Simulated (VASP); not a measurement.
Here is a VASP 6.6.1 calculation.

File INCAR:

```
SYSTEM = Mo
PREC = Accurate ; ENCUT = 500
EDIFF = 1E-6 ; ISMEAR = -1
SIGMA = 0.1 ; LREAL = .FALSE.
LASPH = .TRUE. ; NELM = 120
ALGO = Normal ; ISIF = 2
LWAVE = .FALSE. ; LCHARG = .TRUE.
LELF = .TRUE. ; LVHAR = .TRUE.
NBANDS = 13 ; GGA_COMPAT = .FALSE.
```

Contents of KPOINTS:

```
Automatic mesh
0
G
  19 19 19
  0 0 0
```

Contents of POSCAR:

```
Mo
1.0
   -1.5556535439      1.5556535439      1.5556535439
    1.5556535439     -1.5556535439      1.5556535439
    1.5556535439      1.5556535439     -1.5556535439
Mo
1
Direct
    0.0000000000      0.0000000000      0.0000000000
```

Potentials or basis: VASP PAW LDA potentials, release 64 (Mo_sv).

Run with:

```console
$ cat potpaw_LDA.64/Mo_sv/POTCAR > POTCAR
$ mpirun -np 1 vasp_std > vasp.out
```

(1) What does it give for the band gap on the k mesh?

(2) Estimate the pressure.

Results:

(1) zero (bands 7 and 8 overlap by 5.48 eV).

(2) 1.2 GPa.

Timing: the LDA single point behind this took 29 s on one MPI rank of Intel Xeon 8481C. The host was shared with other jobs.
